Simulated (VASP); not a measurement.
# Ge (I4_1/amd) in VASP: single point with r2SCAN

Aim: the single point of Ge with r2SCAN.

Program: VASP 6.6.1. These are calculated values, not measurements. Logs are shortened: lines on timing, memory, paths and dates and some standing lists are left out, and cuts for length are marked.

**1. The cell of the first run**

Symmetry: I4_1/amd, No. 141, tetragonal system. Conventional cell: a = 3.962 Å, b = 3.962 Å, c = 5.884 Å, α = 90.00°, β = 90.00°, γ = 90.00°. Within 3.3 Å of Ge (site symmetry -4m2) lie 4 Ge at 2.47 Å.

**2. Single point, r2SCAN, non-collinear spin, zero start, spin-orbit coupling**

POSCAR

```
Ge
1.0
    0.0000000000      2.8018420000      2.9421600000
    2.8018420000      0.0000000000      2.9421600000
    2.8018420000      2.8018420000      0.0000000000
Ge
2
Direct
    0.0000000000      0.0000000000      0.0000000000
    0.2500000000      0.2500000000      0.2500000000
```

INCAR.step1

```
SYSTEM = Ge
  ALGO = Normal
  EDIFF = 1E-4
  ENCUT = 520
  GGA = PE
  GGA_COMPAT = .FALSE.
  ISMEAR = 0
  LASPH = .TRUE.
  LCHARG = .FALSE.
  LREAL = .FALSE.
  LSORBIT = .TRUE.
  LWAVE = .TRUE.
  MAGMOM = 0 0 0 0 0 0
  NBANDS = 40
  NELM = 150
  PREC = Accurate
  SIGMA = 0.01
```

INCAR.step2

```
SYSTEM = Ge
  ALGO = Normal
  EDIFF = 1E-6
  ENCUT = 520
  GGA_COMPAT = .FALSE.
  ISIF = 2
  ISMEAR = 0
  ISTART = 1
  LASPH = .TRUE.
  LCHARG = .FALSE.
  LMIXTAU = .TRUE.
  LORBIT = 11
  LORBMOM = .TRUE.
  LREAL = .FALSE.
  LSORBIT = .TRUE.
  LWAVE = .FALSE.
  MAGMOM = 0 0 0 0 0 0
  METAGGA = R2SCAN
  NBANDS = 40
  NELM = 150
  PREC = Accurate
  SIGMA = 0.01
```

KPOINTS

```
k-points
0
G
  10 10 10
  0 0 0
```

Potentials or basis: VASP PAW PBE potentials, release 64 (Ge_d).

Command:

```sh
cat potpaw_PBE.64/Ge_d/POTCAR > POTCAR
cp INCAR.step1 INCAR
mpirun -np 1 vasp_ncl > vasp.out
cp INCAR.step2 INCAR
mpirun -np 1 vasp_ncl > vasp.out
```

OUTCAR:

```text
SYSTEM = Ge
   EDIFF = 1E-6
   ENCUT = 520
   ISIF = 2
   ISMEAR = 0
   ISTART = 1
   LASPH = .TRUE.
   LORBIT = 11
   LREAL = .FALSE.
   LSORBIT = .TRUE.
   METAGGA = R2SCAN
   NELM = 150
   PREC = Accurate

 ion  position               nearest neighbor table
   1  0.000  0.000  0.000-   2 2.47   2 2.47   2 2.47   2 2.47
   2  0.250  0.250  0.250-   1 2.47   1 2.47   1 2.47   1 2.47

  LATTYP: Found a body centered tetragonal cell.
 ALAT       =     3.9624029560
 C/A-ratio  =     1.4850382622

  Lattice vectors:

 A1 = (  -2.8018420000,   0.0000000000,   2.9421600000)
 A2 = (   2.8018420000,   0.0000000000,   2.9421600000)
 A3 = (   0.0000000000,   2.8018420000,  -2.9421600000)

Analysis of symmetry for initial positions (statically):
=====================================================================
 Subroutine PRICEL returns:
 Original cell was already a primitive cell.

 Routine SETGRP: Setting up the symmetry group for a
 body centered tetragonal supercell.

 Subroutine GETGRP returns: Found 16 space group operations
 (whereof  8 operations were pure point group operations)
 out of a pool of 16 trial point group operations.

The static configuration has the point symmetry D_2d.
 The point group associated with its full space group is D_4h.

Analysis of symmetry for dynamics (positions and initial velocities):
=====================================================================
 Subroutine PRICEL returns:
 Original cell was already a primitive cell.

 Routine SETGRP: Setting up the symmetry group for a
 body centered tetragonal supercell.

 Subroutine GETGRP returns: Found 16 space group operations
 (whereof  8 operations were pure point group operations)
 out of a pool of 16 trial point group operations.

The dynamic configuration has the point symmetry D_2d.
 The point group associated with its full space group is D_4h.

Analysis of structural, dynamic, and magnetic symmetry:
=====================================================================
 Subroutine PRICEL returns:
 Original cell was already a primitive cell.

 Routine SETGRP: Setting up the symmetry group for a
 body centered tetragonal supercell.

 Subroutine GETGRP returns: Found 16 space group operations
 (whereof  8 operations were pure point group operations)
 out of a pool of 16 trial point group operations.

The overall configuration has the point symmetry D_2d.
 The point group associated with its full space group is D_4h.

 Subroutine INISYM returns: Found 16 space group operations
 (whereof  8 operations are pure point group operations),
 and found     1 'primitive' translations

----------------------------------------------------------------------------------------

                                     Primitive cell

  volume of cell :      46.1938

  direct lattice vectors                    reciprocal lattice vectors
     0.000000000  2.801842000  2.942160000    -0.178454031  0.178454031  0.169943171
     2.801842000  0.000000000  2.942160000     0.178454031 -0.178454031  0.169943171
     2.801842000  2.801842000  0.000000000     0.178454031  0.178454031 -0.169943171

  length of vectors
     4.062834486  4.062834486  3.962402956     0.304257069  0.304257069  0.304257069

  position of ions in fractional coordinates (direct lattice)
     0.000000000  0.000000000  0.000000000
     0.250000000  0.250000000  0.250000000

  ion indices of the primitive-cell ions
   primitive index   ion index
                 1           1
                 2           2

----------------------------------------------------------------------------------------

 KPOINTS: k-points

Automatic generation of k-mesh.
 Grid dimensions read from file:
 generate k-points for:   10   10   10

 Generating k-lattice:

  Cartesian coordinates                     Fractional coordinates (reciprocal lattice)
    -0.017845403  0.017845403  0.016994317     0.100000000  0.000000000  0.000000000
     0.017845403 -0.017845403  0.016994317     0.000000000  0.100000000  0.000000000
     0.017845403  0.017845403 -0.016994317     0.000000000  0.000000000  0.100000000

  Length of vectors
     0.030425707  0.030425707  0.030425707

  Shift w.r.t. Gamma in fractional coordinates (k-lattice)
     0.000000000  0.000000000  0.000000000

[... 97 lines left out ...]
  free energy    TOTEN  =       -27.73925482 eV

  energy without entropy =      -27.73925477  energy(sigma->0) =      -27.73925480

 E-fermi :   4.8178     XC(G=0): -10.7167

 val. band max:        4.7945785593   @ k =   0.0000   0.0000   0.0000
 cond. band min:       4.8410675359   @ k =   0.0000   0.0000   0.0000
 fundamental gap:      0.0464889766
 Fermi energy:         4.8178231164

 k-point     1 :       0.0000    0.0000    0.0000
  band No.  band energies     occupation
      1     -21.1301      1.00000
      2     -21.1301      1.00000
      3     -21.1271      1.00000
      4     -21.1271      1.00000
      5     -21.0680      1.00000
      6     -21.0680      1.00000
[... 1021 lines left out ...]
     39      16.5072      0.00000
     40      16.5072      0.00000

 [... further k-points ...]

------------------------ aborting loop because EDIFF is reached ----------------------------------------

  FORCE on cell =-STRESS in cart. coord.  units (eV):
  Direction    XX          YY          ZZ          XY          YZ          ZX
  --------------------------------------------------------------------------------------
  -------------------------------------------------------------------------------------
  Total        0.2169702      0.2169702     -1.0080276      0.0000000      0.0000000      0.0000000
  in kB        7.5253569      7.5253569    -34.9622549      0.0000000      0.0000000      0.0000000
  external PRESSURE =      -6.6371803 kB  Pullay stress =       0.0000000 kB

 VOLUME and BASIS-vectors are now :
 -----------------------------------------------------------------------------
  energy-cutoff  :      520.00
  volume of cell :       46.19
      direct lattice vectors                 reciprocal lattice vectors
     0.000000000  2.801842000  2.942160000    -0.178454031  0.178454031  0.169943171
     2.801842000  0.000000000  2.942160000     0.178454031 -0.178454031  0.169943171
     2.801842000  2.801842000  0.000000000     0.178454031  0.178454031 -0.169943171

 POSITION                                       TOTAL-FORCE (eV/Angst)
 -----------------------------------------------------------------------------------
      0.00000      0.00000      0.00000        -0.000000     -0.000000     -0.000000
      1.40092      1.40092      1.47108         0.000000      0.000000      0.000000
 -----------------------------------------------------------------------------------
    total drift:                                0.000000      0.000000      0.000000

  FREE ENERGIE OF THE ION-ELECTRON SYSTEM (eV)
  ---------------------------------------------------
  free  energy   TOTEN  =       -27.7392548211 eV

  energy  without entropy=      -27.7392547703  energy(sigma->0) =      -27.73925480

 orbital moment (x)

 # of ion     p       d       tot
 ----------------------------------------
  1        -0.000   0.000  -0.000
  2        -0.000  -0.000  -0.000
 ----------------------------------------
           -0.000   0.000  -0.000

 orbital moment (y)

 # of ion     p       d       tot
 ----------------------------------------
  1         0.000   0.000   0.000
  2        -0.000   0.000   0.000
 ----------------------------------------
            0.000   0.000   0.000

 orbital moment (z)

 # of ion     p       d       tot
 ----------------------------------------
  1        -0.000  -0.000  -0.000
  2        -0.000   0.000  -0.000
 ----------------------------------------
           -0.000  -0.000  -0.000

 Spin-Orbit-Coupling matrix elements

 Ion:    1  E_soc:     -0.0174312
 l=   1
     0.0000000    -0.0019549    -0.0020399
    -0.0019549     0.0000000    -0.0019549
    -0.0020399    -0.0019549     0.0000000
 l=   2
     0.0000000    -0.0001849     0.0000000    -0.0001849    -0.0007379
    -0.0001849     0.0000000    -0.0005531    -0.0001837    -0.0001842
     0.0000000    -0.0005531     0.0000000    -0.0005531     0.0000000
    -0.0001849    -0.0001837    -0.0005531     0.0000000    -0.0001842
    -0.0007379    -0.0001842     0.0000000    -0.0001842     0.0000000
 l=   3
     0.0000000     0.0000000     0.0000000     0.0000000     0.0000000     0.0000000     0.0000000
     0.0000000     0.0000000     0.0000000     0.0000000     0.0000000     0.0000000     0.0000000
     0.0000000     0.0000000     0.0000000     0.0000000     0.0000000     0.0000000     0.0000000
     0.0000000     0.0000000     0.0000000     0.0000000     0.0000000     0.0000000     0.0000000
     0.0000000     0.0000000     0.0000000     0.0000000     0.0000000     0.0000000     0.0000000
     0.0000000     0.0000000     0.0000000     0.0000000     0.0000000     0.0000000     0.0000000
     0.0000000     0.0000000     0.0000000     0.0000000     0.0000000     0.0000000     0.0000000

 Ion:    2  E_soc:     -0.0174312
 l=   1
     0.0000000    -0.0019549    -0.0020399
    -0.0019549     0.0000000    -0.0019549
    -0.0020399    -0.0019549     0.0000000
 l=   2
     0.0000000    -0.0001849     0.0000000    -0.0001849    -0.0007379
    -0.0001849     0.0000000    -0.0005531    -0.0001837    -0.0001842
     0.0000000    -0.0005531     0.0000000    -0.0005531     0.0000000
    -0.0001849    -0.0001837    -0.0005531     0.0000000    -0.0001842
    -0.0007379    -0.0001842     0.0000000    -0.0001842     0.0000000
 l=   3
     0.0000000     0.0000000     0.0000000     0.0000000     0.0000000     0.0000000     0.0000000
     0.0000000     0.0000000     0.0000000     0.0000000     0.0000000     0.0000000     0.0000000
     0.0000000     0.0000000     0.0000000     0.0000000     0.0000000     0.0000000     0.0000000
     0.0000000     0.0000000     0.0000000     0.0000000     0.0000000     0.0000000     0.0000000
     0.0000000     0.0000000     0.0000000     0.0000000     0.0000000     0.0000000     0.0000000
     0.0000000     0.0000000     0.0000000     0.0000000     0.0000000     0.0000000     0.0000000
     0.0000000     0.0000000     0.0000000     0.0000000     0.0000000     0.0000000     0.0000000

 total charge

# of ion       s       p       d       tot
------------------------------------------
    1        1.106   1.269  10.019  12.394
    2        1.106   1.269  10.019  12.394
--------------------------------------------------
tot          2.212   2.538  20.039  24.789

 magnetization (x)

# of ion       s       p       d       tot
------------------------------------------
    1        0.000   0.000  -0.000   0.000
    2        0.000   0.000  -0.000   0.000
--------------------------------------------------
tot          0.000   0.000  -0.000   0.000

 magnetization (y)

# of ion       s       p       d       tot
------------------------------------------
    1       -0.000  -0.000   0.000  -0.000
    2       -0.000  -0.000   0.000  -0.000
--------------------------------------------------
tot         -0.000  -0.000   0.000  -0.000

 magnetization (z)

# of ion       s       p       d       tot
------------------------------------------
    1        0.000   0.000   0.000   0.000
    2        0.000   0.000   0.000   0.000
--------------------------------------------------
tot          0.000   0.000   0.000   0.000
```

Run time: 37 min. Hardware: 1 thread of Oxide Virtual Turin-like, shared host; peak memory 0.45 GiB.

Results:

```yaml
Free_energy: -27.7393 eV
Pressure: -0.7 GPa
Net_moment: 0.00 μB per cell
Valence_electrons_inside_the_program's_atomic_spheres: Ge 12.39
```

Stress tensor (GPa, compression positive):
```
 0.75  0.00  0.00
 0.00  0.75  0.00
 0.00  0.00 -3.50
```

Moments on the atoms (μB; x, y, z):
```
Ge  0.00 0.00 0.00
Ge  0.00 0.00 0.00
```

Caveat: the PAW data sets were made with another functional, which shifts forces and pressure a little.
